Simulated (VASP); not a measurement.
Crystal: Hg.

```
Hg
1.0
     3.19548    0.00000    0.00000
    -1.59774    2.76737    0.00000
     0.00000    0.00000   10.43645
Hg
4
Direct
  0.00000 0.00000 0.00000
  0.00000 0.00000 0.50000
  0.33333 0.66667 0.25000
  0.66667 0.33333 0.75000
```

- Program: VASP 6.6.1
- Task: relaxation of cell and atoms
- Functional: PBE
- Potentials or basis: VASP PAW PBE potentials, release 64 (Hg_sv_GW)
- Cutoff: 550 eV
- k mesh: 11 × 11 × 3
- Occupations: fermi-dirac, width 0.1 eV
- Spin: no spin polarisation

At the start: pressure 5.6 GPa; volume 23.07 Å³/atom.

Problem. Where does the relaxation end?

Solution. Over 10 steps the energy falls by 55.2 meV/atom and the volume is 27.04 Å³/atom (+17.2 %); space group P6_3/mmc (No. 194, to 0.1 Å) before and after.

The path:
```tsv
step	energy change (eV)	largest force (eV/Å)	pressure (GPa)	volume (Å³)
1	0.0000	0.0000	5.58	92.29
2	-0.2048	0.0000	1.03	103.45
3	-0.2178	0.0000	0.36	106.47
4	-0.2086	0.0000	-0.77	112.69
5	-0.2197	0.0000	-0.01	108.31
6	-0.2197	0.0000	0.06	107.97
7	-0.2201	0.0000	0.05	108.02
8	-0.2208	0.0000	0.04	108.11
9	-0.2204	0.0000	0.01	108.28
10	-0.2209	0.0000	0.03	108.17
```

Final structure:
```
Hg
1.0
     3.38008    0.00000    0.00000
    -1.69004    2.92723    0.00000
     0.00000    0.00000   10.93210
Hg
4
Direct
  0.00000 0.00000 0.00000
  0.00000 0.00000 0.50000
  0.33333 0.66667 0.25000
  0.66667 0.33333 0.75000
```

Caveat: the volume moved by over 15 % at a fixed basis, so the end points are rough.

Run time: the PBE cell relaxation behind this (4 atoms in its input) needed 26 min of wall time on one MPI rank of Intel Xeon Platinum 8259CL (Skylake/Cascade Lake). Command: `mpirun -np 1 vasp_std > vasp.out`. The host was shared, so the time is rough.
